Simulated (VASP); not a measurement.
# Sc (I4/mmm) in VASP: further runs

Sc is run at these levels: PBEsol; tasks: single point.

Everything below comes from runs of VASP 6.6.1. Logs are shortened: lines on timing, memory, paths and dates and some standing lists are left out, and cuts for length are marked.

## 1. The cell of the first run

It takes space group I4/mmm (No. 139, tetragonal). The conventional cell has a = 3.372 Å, b = 3.372 Å, c = 4.314 Å, α = 90.00°, β = 90.00°, γ = 90.00°. Within 4.4 Å of Sc (site symmetry 4/mmm) lie 14 Sc at 3.21 to 4.31 Å.

## 2. Single point, PBEsol (strain +0.050 along x and y, -0.050 along z)

The input, INCAR:

```
PREC     = Accurate       # precision mode
ENCUT    = 520            # plane-wave cutoff, eV
EDIFF    = 1E-6           # SCF threshold, eV
ISMEAR   = 0              # smearing method
SIGMA    = 0.15           # smearing width, eV
LREAL    = False          # projectors in reciprocal space
LASPH    = True           # aspherical terms in the spheres
NELM     = 100            # most SCF steps
ALGO     = Normal         # electronic algorithm
ISIF     = 2              # what is computed and relaxed
LWAVE    = False          # write WAVECAR
LCHARG   = False          # write CHGCAR
GGA      = PS             # functional
NBANDS   = 12             # bands
```

The input, KPOINTS:

```
regular mesh
0
Gamma
  18 18 18
```

The input, POSCAR:

```
Sc
1.0
    0.0000000000      2.3840250000      2.1569750000
    2.3840250000      0.0000000000      2.1569750000
    2.3840250000      2.3840250000      0.0000000000
Sc
1
Direct
    0.0000000000      0.0000000000      0.0000000000
```

Potentials or basis: VASP PAW PBE potentials, release 64 (Sc_sv).

Launch:

```
$ cat potpaw_PBE.64/Sc_sv/POTCAR > POTCAR
$ mpirun -np 1 vasp_std > vasp.out
```

OUTCAR:

```text
PREC = Accurate
   ENCUT = 520
   EDIFF = 1E-6
   ISMEAR = 0
   LREAL = False
   LASPH = True
   NELM = 100
   ISIF = 2
   GGA = PS

 ion  position               nearest neighbor table
   1  0.000  0.000  0.000-

  LATTYP: Found a body centered tetragonal cell.
 ALAT       =     3.3715204880
 C/A-ratio  =     1.2795265564

  Lattice vectors:

 A1 = (   0.0000000000,  -2.3840250000,  -2.1569750000)
 A2 = (   0.0000000000,   2.3840250000,  -2.1569750000)
 A3 = (   2.3840250000,   0.0000000000,   2.1569750000)

Analysis of symmetry for initial positions (statically):
=====================================================================
 Subroutine PRICEL returns:
 Original cell was already a primitive cell.

 Routine SETGRP: Setting up the symmetry group for a
 body centered tetragonal supercell.

 Subroutine GETGRP returns: Found 16 space group operations
 (whereof 16 operations were pure point group operations)
 out of a pool of 16 trial point group operations.

The static configuration has the point symmetry D_4h.

Analysis of symmetry for dynamics (positions and initial velocities):
=====================================================================
 Subroutine PRICEL returns:
 Original cell was already a primitive cell.

 Routine SETGRP: Setting up the symmetry group for a
 body centered tetragonal supercell.

 Subroutine GETGRP returns: Found 16 space group operations
 (whereof 16 operations were pure point group operations)
 out of a pool of 16 trial point group operations.

The dynamic configuration has the point symmetry D_4h.

 Subroutine INISYM returns: Found 16 space group operations
 (whereof 16 operations are pure point group operations),
 and found     1 'primitive' translations

----------------------------------------------------------------------------------------

                                     Primitive cell

  volume of cell :      24.5187

  direct lattice vectors                    reciprocal lattice vectors
     0.000000000  2.384025000  2.156975000    -0.209729344  0.209729344  0.231806117
     2.384025000  0.000000000  2.156975000     0.209729344 -0.209729344  0.231806117
     2.384025000  2.384025000  0.000000000     0.209729344  0.209729344 -0.231806117

  length of vectors
     3.214983103  3.214983103  3.371520488     0.376439732  0.376439732  0.376439732

  position of ions in fractional coordinates (direct lattice)
     0.000000000  0.000000000  0.000000000

  ion indices of the primitive-cell ions
[... 75 lines left out ...]
   LREAL  =      F    real-space projection
   EDIFFG = 0.1E-04   stopping-criterion for IOM
   NSW    =      0    number of steps for IOM
   IBRION =     -1    ionic relax: 0-MD 1-quasi-New 2-CG
   NFREE  =      0    steps in history (QN), initial steepest desc. (CG)
   ISIF   =      2    stress and relaxation
   ISYM   =      2    0-nonsym 1-usesym 2-fastsym
   POTIM  = 0.5000    time-step for ionic-motion
   TEBEG  =    0.0;   TEEND  =   0.0 temperature during run
   PSTRESS=    0.0 pullay stress
   NELECT =      11.0000    total number of electrons
   NUPDOWN=      -1.0000    fix difference up-down
   EMIN   =  10.00;   EMAX   =-10.00  energy-range for DOS
   EFERMI =   0.00;   METHOD = LEGACY
   ISMEAR =     0;   SIGMA  =   0.15  broadening in eV -4-tet -1-fermi 0-gaus
   EFERMI_NEDOS =   21; number of points for ismear=-14 and -15
   IALGO  =     38    algorithm
   IMIX   =      4    mixing-type and parameters
     AMIX     =   0.40;   BMIX     =  1.00
     AMIX_MAG =   1.60;   BMIX_MAG =  1.00
  volume/ion in A,a.u.               =      24.52       165.46
  Fermi-wavevector in a.u.,A,eV,Ry     =   1.253257  2.368312 21.370034  1.570653
  Thomas-Fermi vector in A             =   2.387118
   LORBIT       =      0    0 simple, 1 ext, 2 COOP (PROOUT), +10 PAW based schemes
   GGA     = PS    functional components
   LHFCALC =     F    Hartree Fock is set to
   AEXX    =    0.0000 exact exchange contribution
   IVDW    =     0    specifies the selected vdW correction
   LEPSILON=     F    determine dielectric tensor
   LRPA    =     F    only Hartree local field effects (RPA)
 non-spin polarized calculation
 Gauss-broadening in eV      SIGMA  =   0.15
  energy-cutoff  :      520.00
  volume of cell :       24.52
 maximum number of plane-waves:       674
   NGX = 11   NGY = 11   NGZ = 13

 number of electron      10.9999998 magnetization

 Free energy of the ion-electron system (eV)
  ---------------------------------------------------
  ext. energy  EPLUGINS =         0.00000000
  ---------------------------------------------------
  free energy    TOTEN  =        -6.55220165 eV

  energy without entropy =       -6.52926321  energy(sigma->0) =       -6.54073243

 E-fermi :   3.6712     XC(G=0): -10.0095

 val. band max:        3.6705454258   @ k =  -0.3889   0.1667   0.0000
 cond. band min:       3.6746878095   @ k =  -0.2778   0.2222   0.4444
 fundamental gap:      0.0041423837
 Fermi energy:         3.6711678961

 k-point     1 :       0.0000    0.0000    0.0000
  band No.  band energies     occupation
      1     -45.5562      2.00000
      2     -24.0554      2.00000
      3     -24.0533      2.00000
      4     -24.0533      2.00000
      5      -1.5414      2.00000
      6       5.0823      0.00000
      7       5.0823      0.00000
      8       5.6741      0.00000
      9       6.2380      0.00000
     10       6.9133      0.00000
     11      16.3530      0.00000
     12      19.0737      0.00000
[... 331 lines left out ...]
 k-point    24 :      -0.2222    0.0556    0.0000
  band No.  band energies     occupation
      1     -45.5266      2.00000
      2     -24.2417      2.00000
      3     -24.0877      2.00000
      4     -24.0831      2.00000
      5      -0.1575      2.00000
      6       4.4559      0.00000
      7       5.2407      0.00000
      8       5.6989      0.00000
      9       6.3128      0.00000
     10       6.9269      0.00000
     11      14.5249      0.00000
     12      16.9381      0.00000

 [... further k-points ...]
[... 5 lines left out ...]
  --------------------------------------------------------------------------------------
  -------------------------------------------------------------------------------------
  Total       -0.4023714     -0.4023714     -0.0685739      0.0000000     -0.0000000      0.0000000
  in kB      -26.2930479    -26.2930479     -4.4809797      0.0000000     -0.0000000      0.0000000
  external PRESSURE =     -19.0223585 kB  Pullay stress =       0.0000000 kB

 VOLUME and BASIS-vectors are now :
 -----------------------------------------------------------------------------
  energy-cutoff  :      520.00
  volume of cell :       24.52
      direct lattice vectors                 reciprocal lattice vectors
     0.000000000  2.384025000  2.156975000    -0.209729344  0.209729344  0.231806117
     2.384025000  0.000000000  2.156975000     0.209729344 -0.209729344  0.231806117
     2.384025000  2.384025000  0.000000000     0.209729344  0.209729344 -0.231806117

 POSITION                                       TOTAL-FORCE (eV/Angst)
 -----------------------------------------------------------------------------------
      0.00000      0.00000      0.00000         0.000000      0.000000      0.000000
 -----------------------------------------------------------------------------------
    total drift:                               -0.000000      0.000000     -0.000000

  FREE ENERGIE OF THE ION-ELECTRON SYSTEM (eV)
  ---------------------------------------------------
  free  energy   TOTEN  =        -6.5522016475 eV

  energy  without entropy=       -6.5292632096  energy(sigma->0) =       -6.54073243
```

stdout:

```text
POSCAR found type information on POSCAR Sc
 POSCAR found :  1 types and       1 ions
 scaLAPACK will be used
 -----------------------------------------------------------------------------
|                                                                             |
|                                                                             |
|     You enforced a specific xc type in the INCAR file but a different       |
|     I HOPE YOU KNOW WHAT YOU ARE DOING!                                     |
|                                                                             |
 -----------------------------------------------------------------------------

 LDA part: xc-table for (Slater+PW92), standard interpolation
 POSCAR, INCAR and KPOINTS ok, starting setup
 FFT: planning ... GRIDC
 FFT: planning ... GRID_SOFT
 FFT: planning ... GRID
 WAVECAR not read
 entering main loop
```

Run time: 96 s. Hardware: 1 thread of AMD EPYC 7R13 (Zen 3), shared host; peak memory 0.21 GiB.

Results:

- Free energy: -6.5522 eV
- Pressure: -1.9 GPa
- Band gap on the k mesh: zero (an odd number of electrons rules out a gap without spin polarisation)

Caveat: the cell differs from its parent crystal (strain +0.050 along x and y, -0.050 along z); the PAW data sets were made with another functional, which shifts forces and pressure a little.

## 3. Single point, PBEsol (strain +0.050 along x and y, -0.025 along z)

The input, INCAR:

```
PREC = Accurate
ENCUT = 520
EDIFF = 1E-6
ISMEAR = 0
SIGMA = 0.15
LREAL = False
LASPH = True
NELM = 60
ALGO = Normal
ISIF = 2
LWAVE = False
LCHARG = False
GGA = PS
NBANDS = 12
```

KPOINTS is that of step 2.

The input, POSCAR:

```
Sc
1.0
    0.0000000000      2.3840250000      2.2137375000
    2.3840250000      0.0000000000      2.2137375000
    2.3840250000      2.3840250000      0.0000000000
Sc
1
Direct
    0.0000000000      0.0000000000      0.0000000000
```

Potentials or basis: VASP PAW PBE potentials, release 64 (Sc_sv).

Launch:

```
$ cat potpaw_PBE.64/Sc_sv/POTCAR > POTCAR
$ mpirun -np 1 vasp_std > vasp.out
```

Run time: 91 s. Hardware: 1 thread of AMD EPYC 7R13 (Zen 3), shared host; peak memory 0.22 GiB.

Results (log left out):

| Quantity | Value |
| --- | --- |
| Free energy | -6.5476 eV |
| Pressure | -3.1 GPa |
| Band gap on the k mesh | zero (an odd number of electrons rules out a gap without spin polarisation) |

Stress tensor (GPa, compression positive):
```
-3.66  0.00  0.00
 0.00 -3.66  0.00
 0.00  0.00 -1.97
```

Levels at points of the mesh, in eV from the Fermi level:
```csv
k point,band 1,band 2,band 3,band 4,band 5,band 6,band 7,band 8,band 9,band 10
"(0.00, 0.00, 0.00)",-49.29,-27.80,-27.80,-27.80,-5.16,1.42,1.42,1.85,2.60,3.10
"(0.50, 0.00, 0.00)",-49.23,-28.18,-27.87,-27.83,-1.76,0.21,1.17,1.71,3.63,3.87
"(0.50, 0.50, 0.00)",-49.21,-28.15,-27.97,-27.97,-1.41,-0.71,2.58,3.75,3.99,3.99
"(0.50, 0.00, 0.50)",-49.22,-28.15,-27.95,-27.89,-1.53,-0.52,1.51,3.72,3.81,4.12
```

Caveat: the cell differs from its parent crystal (strain +0.050 along x and y, -0.025 along z); the cell stands under tension; the PAW data sets were made with another functional, which shifts forces and pressure a little.
